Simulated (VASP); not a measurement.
Write the native input for VASP 6.6.1 that does the following.

- Task: single point
- Functional: PBE
- Potentials or basis: VASP PAW PBE potentials, release 64 (Ta_pv, C)
- Cutoff: 600 eV
- k mesh: 10 × 10 × 10
- Occupations: fermi-dirac, width 0.05 eV
- Spin: no spin polarisation
- Dipole correction: no
- Further INCAR settings: ALGO = Normal; EDIFF = 1e-06; NBANDS = 14

The structure of TaC lies in POSCAR:

```
TaC
1.0
    0.0000000000      2.2665993042      2.2665993042
    2.2665993042      0.0000000000      2.2665993042
    2.2665993042      2.2665993042      0.0000000000
Ta C
1 1
Direct
    0.0000000000      0.0000000000      0.0000000000
    0.5000000000      0.5000000000      0.5000000000
```

One way to write it, as run:

INCAR

```
PREC = Accurate
ENCUT = 600
EDIFF = 1E-6
ISMEAR = -1
SIGMA = 0.05
LREAL = F
LASPH = T
NELM = 120
ALGO = Normal
ISIF = 2
LWAVE = F
LCHARG = T
GGA = PE
LELF = T
LVHAR = T
NBANDS = 14
GGA_COMPAT = F
```

KPOINTS

```
Automatic mesh
0
Gamma
  10 10 10
```

Potentials or basis: VASP PAW PBE potentials, release 64 (Ta_pv, C).

Launch:

```sh
$ cat potpaw_PBE.64/Ta_pv/POTCAR potpaw_PBE.64/C/POTCAR > POTCAR
$ mpirun -np 1 vasp_std > vasp.out
```

Results of the run:

```yaml
Pressure: -11.1 GPa
Band_gap_on_the_k_mesh: zero (an odd number of electrons rules out a gap without spin polarisation)
```

Caveat: the cell stands under tension; spin-orbit coupling is left out, which moves the levels of the heavy elements.

Wall time 28 s on 1 thread of Intel(R) Xeon(R) Platinum 8375C CPU @ 2.90GHz (Ice Lake), with other jobs on the host, peak memory 0.17 GiB.
